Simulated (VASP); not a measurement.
Here is a VASP 6.6.1 calculation.

The input INCAR:

```
SYSTEM = KPrBr4
PREC = Accurate
ENCUT = 500
EDIFF = 1E-8
ISMEAR = 0
SIGMA = 0.01
LREAL = .FALSE.
LASPH = .TRUE.
NELM = 200
ALGO = Normal
ISIF = 3
LWAVE = .FALSE.
LCHARG = .TRUE.
GGA = PE
IBRION = 6
NFREE = 2
POTIM = 0.015
NSW = 1
GGA_COMPAT = .FALSE.
LMAXMIX = 6
KPAR = 4
```

File KPOINTS:

```
regular mesh
0
G
  6 6 4
  0 0 0
```

File POSCAR:

```
KPrBr4
1.0
    5.1492955084      0.0000000000      0.0000000000
    0.0000000000      5.1492955084      0.0000000000
    0.0000000000      0.0000000000      7.8887194943
K Pr Br
1 1 4
Direct
    0.5000000000      0.5000000000      0.5000000000
    0.0000000000      0.0000000000      0.0000000000
    0.5000000000      0.0000000000      0.7784038853
    0.0000000000      0.5000000000      0.2215961147
    0.5000000000      0.0000000000      0.2215961147
    0.0000000000      0.5000000000      0.7784038853
```

Potentials or basis: VASP PAW PBE potentials, release 64 (K_sv, Pr_3, Br), 4f in core.

Launch:

```sh
$ cat potpaw_PBE.64/K_sv/POTCAR potpaw_PBE.64/Pr_3/POTCAR potpaw_PBE.64/Br/POTCAR > POTCAR
$ mpirun -np 4 vasp_std > vasp.out
```

(1) Predict the Voigt bulk modulus.

(2) Estimate the highest phonon frequency at Γ, LO-TO splitting left out.

## Answers

(1) 25 GPa.

(2) 143 cm⁻¹.

Caveat: the run has no spin polarisation.

Run time: the PBE elastic-constant run behind this (6 atoms in its input) needed 54 min (wall time) on 4 MPI ranks of Intel Xeon Platinum 8259CL (Skylake/Cascade Lake). The host was shared with other jobs.
